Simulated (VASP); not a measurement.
# Sc3BP2 (P-3m1) in VASP: further runs

Runs on Sc3BP2. Level: PBE. Tasks: single point.

Everything below comes from runs of VASP 6.6.1. Logs are shortened: lines on timing, memory, paths and dates and some standing lists are left out, and cuts for length are marked.

## (1) The cell of the first run

Symmetry: P-3m1, No. 164, trigonal system. Conventional cell: a = 3.653 Å, b = 3.653 Å, c = 9.079 Å, α = 90.00°, β = 90.00°, γ = 120.00°. Within 3.4 Å of Sc (site symmetry 3m) lie 3 B at 2.54 Å and 3 P at 2.62 Å. Within 3.5 Å of Sc (site symmetry -3m) lie 6 P at 2.63 Å. Within 3.4 Å of B (site symmetry -3m) lie 6 Sc at 2.54 Å. Within 3.5 Å of P (site symmetry 3m) lie 6 Sc at 2.62 to 2.63 Å.

## (2) Single point, PBE

The input, INCAR:

```
PREC = Accurate
ENCUT = 500
EDIFF = 1E-6
ISMEAR = 0
SIGMA = 0.1
LREAL = F
LASPH = T
NELM = 120
ALGO = Normal
ISIF = 2
LWAVE = F
LCHARG = F
GGA = PE
NBANDS = 32
GGA_COMPAT = F
```

The input, KPOINTS:

```
regular mesh
0
Gamma
  6 6 2
```

The input, POSCAR:

```
Sc3BP2
1.0
    3.6532917155      0.0000000000      0.0000000000
   -1.8266458578      3.1638434331      0.0000000000
    0.0000000000      0.0000000000      9.0793025428
Sc B P
3 1 2
Direct
    0.6666666667      0.3333333333      0.8435625543
    0.3333333333      0.6666666667      0.1564374457
    0.0000000000      0.0000000000      0.5000000000
    0.0000000000      0.0000000000      0.0000000000
    0.3333333333      0.6666666667      0.6728685927
    0.6666666667      0.3333333333      0.3271314073
```

Potentials or basis: VASP PAW PBE potentials, release 64 (Sc_sv, B, P).

Started as:

```bash
$ cat potpaw_PBE.64/Sc_sv/POTCAR potpaw_PBE.64/B/POTCAR potpaw_PBE.64/P/POTCAR > POTCAR
$ mpirun -np 1 vasp_std > vasp.out
```

OUTCAR:

```text
PREC = Accurate
   ENCUT = 500
   EDIFF = 1E-6
   ISMEAR = 0
   LREAL = F
   LASPH = T
   NELM = 120
   ISIF = 2
   GGA = PE

 ion  position               nearest neighbor table
   1  0.667  0.333  0.844-   4 2.54   4 2.54   4 2.54   5 2.62   5 2.62   5 2.62
   2  0.333  0.667  0.156-   4 2.54   4 2.54   4 2.54   6 2.62   6 2.62   6 2.62
   3  0.000  0.000  0.500-   5 2.63   6 2.63   6 2.63   5 2.63   6 2.63   5 2.63
   4  0.000  0.000  0.000-   1 2.54   2 2.54   1 2.54   2 2.54   1 2.54   2 2.54
   5  0.333  0.667  0.673-   1 2.62   1 2.62   1 2.62   3 2.63   3 2.63   3 2.63
   6  0.667  0.333  0.327-   2 2.62   2 2.62   2 2.62   3 2.63   3 2.63   3 2.63

  LATTYP: Found a hexagonal cell.
 ALAT       =     3.6532917155
 C/A-ratio  =     2.4852388612

  Lattice vectors:

 A1 = (   3.6532917155,   0.0000000000,   0.0000000000)
 A2 = (  -1.8266458578,   3.1638434331,   0.0000000000)
 A3 = (   0.0000000000,   0.0000000000,   9.0793025428)

Analysis of symmetry for initial positions (statically):
=====================================================================
 Subroutine PRICEL returns:
 Original cell was already a primitive cell.

 Routine SETGRP: Setting up the symmetry group for a
 hexagonal supercell.

 Subroutine GETGRP returns: Found 12 space group operations
 (whereof 12 operations were pure point group operations)
 out of a pool of 24 trial point group operations.

The static configuration has the point symmetry D_3d.

Analysis of symmetry for dynamics (positions and initial velocities):
=====================================================================
 Subroutine PRICEL returns:
 Original cell was already a primitive cell.

 Routine SETGRP: Setting up the symmetry group for a
 hexagonal supercell.

 Subroutine GETGRP returns: Found 12 space group operations
 (whereof 12 operations were pure point group operations)
 out of a pool of 24 trial point group operations.

The dynamic configuration has the point symmetry D_3d.

 Subroutine INISYM returns: Found 12 space group operations
 (whereof 12 operations are pure point group operations),
 and found     1 'primitive' translations

----------------------------------------------------------------------------------------

                                     Primitive cell

  volume of cell :     104.9426

  direct lattice vectors                    reciprocal lattice vectors
     3.653291715  0.000000000  0.000000000     0.273725746  0.158035633  0.000000000
[... 81 lines left out ...]
   ENCUT  =  500.0 eV  36.75 Ry    6.06 a.u.   6.66  6.66 16.55*2*pi/ulx,y,z
   NELM   =    120;   NELMIN=  2; NELMDL= -5     # of ELM steps
   EDIFF  = 0.1E-05   stopping-criterion for ELM
   LREAL  =      F    real-space projection
[... 7 lines left out ...]
   TEBEG  =    0.0;   TEEND  =   0.0 temperature during run
   PSTRESS=    0.0 pullay stress
   NELECT =      46.0000    total number of electrons
   NUPDOWN=      -1.0000    fix difference up-down
   EMIN   =  10.00;   EMAX   =-10.00  energy-range for DOS
   EFERMI =   0.00;   METHOD = LEGACY
   ISMEAR =     0;   SIGMA  =   0.10  broadening in eV -4-tet -1-fermi 0-gaus
   EFERMI_NEDOS =   21; number of points for ismear=-14 and -15
   IALGO  =     38    algorithm
   IMIX   =      4    mixing-type and parameters
     AMIX     =   0.40;   BMIX     =  1.00
     AMIX_MAG =   1.60;   BMIX_MAG =  1.00
  volume/ion in A,a.u.               =      17.49       118.03
  Fermi-wavevector in a.u.,A,eV,Ry     =   1.243589  2.350042 21.041591  1.546513
  Thomas-Fermi vector in A             =   2.377893
   LORBIT       =      0    0 simple, 1 ext, 2 COOP (PROOUT), +10 PAW based schemes
   GGA     = PE    functional components
   LHFCALC =     F    Hartree Fock is set to
   AEXX    =    0.0000 exact exchange contribution
   IVDW    =     0    specifies the selected vdW correction
   LEPSILON=     F    determine dielectric tensor
   LRPA    =     F    only Hartree local field effects (RPA)
 non-spin polarized calculation
 Gauss-broadening in eV      SIGMA  =   0.10
  energy-cutoff  :      500.00
  volume of cell :      104.94
 maximum number of plane-waves:      2698
 NGX is ok and might be reduce to    28

 number of electron      45.9999997 magnetization

 Free energy of the ion-electron system (eV)
  ---------------------------------------------------
  ext. energy  EPLUGINS =         0.00000000
  ---------------------------------------------------
  free energy    TOTEN  =       -41.53748268 eV

  energy without entropy =      -41.51306574  energy(sigma->0) =      -41.52527421

 E-fermi :   4.7509     XC(G=0): -10.5835

 val. band max:        4.7291010800   @ k =   0.3333  -0.0000   0.5000
 cond. band min:       4.8065848909   @ k =   0.0000   0.0000   0.5000
 fundamental gap:      0.0774838109
 Fermi energy:         4.7509199780

 k-point     1 :       0.0000    0.0000    0.0000
  band No.  band energies     occupation
      1     -44.0636      2.00000
      2     -43.7940      2.00000
      3     -43.7829      2.00000
      4     -22.7474      2.00000
      5     -22.6642      2.00000
      6     -22.6642      2.00000
[... 479 lines left out ...]
     31       8.5697      0.00000
     32       8.6873      0.00000

------------------------ aborting loop because EDIFF is reached ----------------------------------------

  FORCE on cell =-STRESS in cart. coord.  units (eV):
  Direction    XX          YY          ZZ          XY          YZ          ZX
  --------------------------------------------------------------------------------------
  -------------------------------------------------------------------------------------
  Total       -0.2727995     -0.2727995      0.6824093      0.0000000      0.0000000     -0.0000000
  in kB       -4.1648782     -4.1648782     10.4184635      0.0000000      0.0000000     -0.0000000
  external PRESSURE =       0.6962357 kB  Pullay stress =       0.0000000 kB

 VOLUME and BASIS-vectors are now :
 -----------------------------------------------------------------------------
  energy-cutoff  :      500.00
  volume of cell :      104.94
      direct lattice vectors                 reciprocal lattice vectors
     3.653291715  0.000000000  0.000000000     0.273725746  0.158035633  0.000000000
    -1.826645858  3.163843433  0.000000000     0.000000000  0.316071266  0.000000000
     0.000000000  0.000000000  9.079302543     0.000000000  0.000000000  0.110140619

 POSITION                                       TOTAL-FORCE (eV/Angst)
 -----------------------------------------------------------------------------------
      1.82665      1.05461      7.65896        -0.000000      0.000000     -0.169318
     -0.00000      2.10923      1.42034         0.000000     -0.000000      0.169318
      0.00000      0.00000      4.53965        -0.000000      0.000000      0.000000
      0.00000      0.00000      0.00000        -0.000000      0.000000      0.000000
     -0.00000      2.10923      6.10918         0.000000     -0.000000     -0.012177
      1.82665      1.05461      2.97013        -0.000000      0.000000      0.012177
 -----------------------------------------------------------------------------------
    total drift:                               -0.000000      0.000000      0.000000

  FREE ENERGIE OF THE ION-ELECTRON SYSTEM (eV)
  ---------------------------------------------------
  free  energy   TOTEN  =       -41.5374826775 eV

  energy  without entropy=      -41.5130657436  energy(sigma->0) =      -41.52527421
```

OSZICAR:

```text
N       E                     dE             d eps       ncg     rms          rms(c)
DAV:   1     0.710883056730E+03    0.71088E+03   -0.20342E+04   896   0.145E+03
DAV:   2     0.206245056119E+02   -0.69026E+03   -0.67702E+03  1104   0.593E+02
DAV:   3    -0.450778888769E+02   -0.65702E+02   -0.62724E+02  1528   0.203E+02
DAV:   4    -0.475609028110E+02   -0.24830E+01   -0.24691E+01  1472   0.373E+01
DAV:   5    -0.476034875144E+02   -0.42585E-01   -0.42522E-01  1456   0.722E+00    0.159E+01
DAV:   6    -0.416350571873E+02    0.59684E+01   -0.22303E+01  1432   0.346E+01    0.600E+00
DAV:   7    -0.415897238961E+02    0.45333E-01   -0.15449E+00  1488   0.854E+00    0.329E+00
DAV:   8    -0.415561044798E+02    0.33619E-01   -0.44994E-01  1536   0.559E+00    0.206E+00
DAV:   9    -0.415391917426E+02    0.16913E-01   -0.11132E-01  1384   0.254E+00    0.450E-01
DAV:  10    -0.415372939417E+02    0.18978E-02   -0.13710E-02  1488   0.100E+00    0.320E-01
DAV:  11    -0.415373068398E+02   -0.12898E-04   -0.80228E-04  1472   0.183E-01    0.220E-01
DAV:  12    -0.415375233974E+02   -0.21656E-03   -0.37403E-04  1352   0.193E-01    0.403E-02
DAV:  13    -0.415374844925E+02    0.38905E-04   -0.19648E-04  1392   0.126E-01    0.956E-03
DAV:  14    -0.415374827311E+02    0.17614E-05   -0.68956E-06  1120   0.197E-02    0.779E-03
DAV:  15    -0.415374826775E+02    0.53528E-07   -0.97235E-07   800   0.101E-02
   1 F= -.41537483E+02 E0= -.41525274E+02  d E =-.244169E-01
```

stdout:

```text
POSCAR found type information on POSCAR ScB P
 POSCAR found :  3 types and       6 ions
 scaLAPACK will be used
 LDA part: xc-table for (Slater+PW92), standard interpolation
 POSCAR, INCAR and KPOINTS ok, starting setup
 FFT: planning ... GRIDC
 FFT: planning ... GRID_SOFT
 FFT: planning ... GRID
 WAVECAR not read
 entering main loop
```

It took 74 s on 1 thread of Intel Xeon 8481C, shared host; peak memory 0.23 GiB.

Results:

* Free energy: -41.5375 eV
* Pressure: 0.1 GPa
* Largest force: 0.169 eV/Å
* Band gap on the k mesh: zero (bands 23 and 24 overlap by 1.93 eV)

Forces in eV/Å, atoms in the order of the input:
```
Sc   0.000  0.000 -0.169
Sc   0.000  0.000  0.169
Sc   0.000  0.000  0.000
B    0.000  0.000  0.000
P    0.000  0.000 -0.012
P    0.000  0.000  0.012
```

Levels at points of the mesh, in eV from the Fermi level:
| k point | band 19 | band 20 | band 21 | band 22 | band 23 | band 24 | band 25 | band 26 | band 27 | band 28 |
| --- | --- | --- | --- | --- | --- | --- | --- | --- | --- | --- |
| (0.00, 0.00, 0.00) | -1.10 | -0.57 | -0.57 | 1.64 | 1.75 | 1.75 | 1.80 | 2.00 | 2.00 | 2.22 |
| (0.50, 0.00, 0.00) | -2.13 | -1.40 | -0.93 | -0.91 | -0.07 | 0.27 | 0.60 | 2.60 | 2.98 | 3.05 |
| (0.00, 0.00, 0.50) | -0.64 | -0.19 | 0.06 | 0.06 | 0.63 | 0.63 | 2.04 | 2.04 | 2.34 | 2.34 |
| (0.50, 0.00, 0.50) | -1.80 | -1.46 | -1.43 | -0.78 | -0.56 | 0.42 | 1.30 | 1.49 | 3.50 | 3.64 |

## (3) Single point, PBE

This run uses another cell than the first one, of 16.43 Å³/atom.

The input, INCAR:

```
ALGO     = Normal         # electronic algorithm
EDIFF    = 1E-6           # SCF threshold, eV
ENCUT    = 500            # plane-wave cutoff, eV
GGA      = PE             # functional
GGA_COMPAT= F            
ISIF     = 2              # what is computed and relaxed
ISMEAR   = 0              # smearing method
LASPH    = T              # aspherical terms in the spheres
LCHARG   = T              # write CHGCAR
LELF     = T              # ELF
LREAL    = F              # projectors in reciprocal space
LVHAR    = T            
LWAVE    = F              # write WAVECAR
NBANDS   = 32             # bands
NELM     = 120            # most SCF steps
PREC     = Accurate       # precision mode
SIGMA    = 0.2            # smearing width, eV
```

The input, KPOINTS:

```
k-points
0
Gamma
  4 4 3
```

The input, POSCAR:

```
Sc3BP2
1.0
    4.7151102876      0.0000000000      0.0000000000
   -2.3575551438      4.0834052907      0.0000000000
    0.0000000000      0.0000000000      5.1210799761
Sc B P
3 1 2
Direct
    0.6666666667      0.3333333333      0.1900877121
    0.3333333333      0.6666666667      0.8099122879
    0.0000000000      0.0000000000      0.5000000000
    0.0000000000      0.0000000000      0.0000000000
    0.6666666667      0.3333333333      0.6971190602
    0.3333333333      0.6666666667      0.3028809398
```

Potentials or basis: VASP PAW PBE potentials, release 64 (Sc_sv, B, P).

Started as:

```bash
$ cat potpaw_PBE.64/Sc_sv/POTCAR potpaw_PBE.64/B/POTCAR potpaw_PBE.64/P/POTCAR > POTCAR
$ mpirun -np 1 vasp_std > vasp.out
```

It took 38 s on 1 thread of Intel Xeon 8481C, shared host; peak memory 0.22 GiB.

The run converged. Its results:

```yaml
Free_energy: -39.3009 eV
Pressure: 0.4 GPa
Largest_force: 0.042 eV/Å
Band_gap_on_the_k_mesh: zero (bands 23 and 24 overlap by 0.95 eV)
```

Forces on the atoms (eV/Å):
```
Sc   0.000  0.000 -0.042
Sc   0.000  0.000  0.042
Sc   0.000  0.000  0.000
B    0.000  0.000  0.000
P    0.000  0.000  0.010
P    0.000  0.000 -0.010
```

Levels at points of the mesh, in eV from the Fermi level:
| k point | band 20 | band 21 | band 22 | band 23 | band 24 | band 25 | band 26 | band 27 |
| --- | --- | --- | --- | --- | --- | --- | --- | --- |
| (0.00, 0.00, 0.00) | -2.32 | -1.24 | -0.64 | -0.64 | 0.79 | 1.34 | 1.34 | 1.76 |
| (0.50, 0.00, 0.00) | -2.04 | -1.09 | -1.02 | -0.47 | -0.02 | 0.59 | 0.60 | 1.59 |

Caveat: the k points lie up to 0.41 Å⁻¹ apart, too coarse for converged energies and pressures of a metal.

The gap in the log of VASP goes by the Fermi energy; the results here count the filled bands.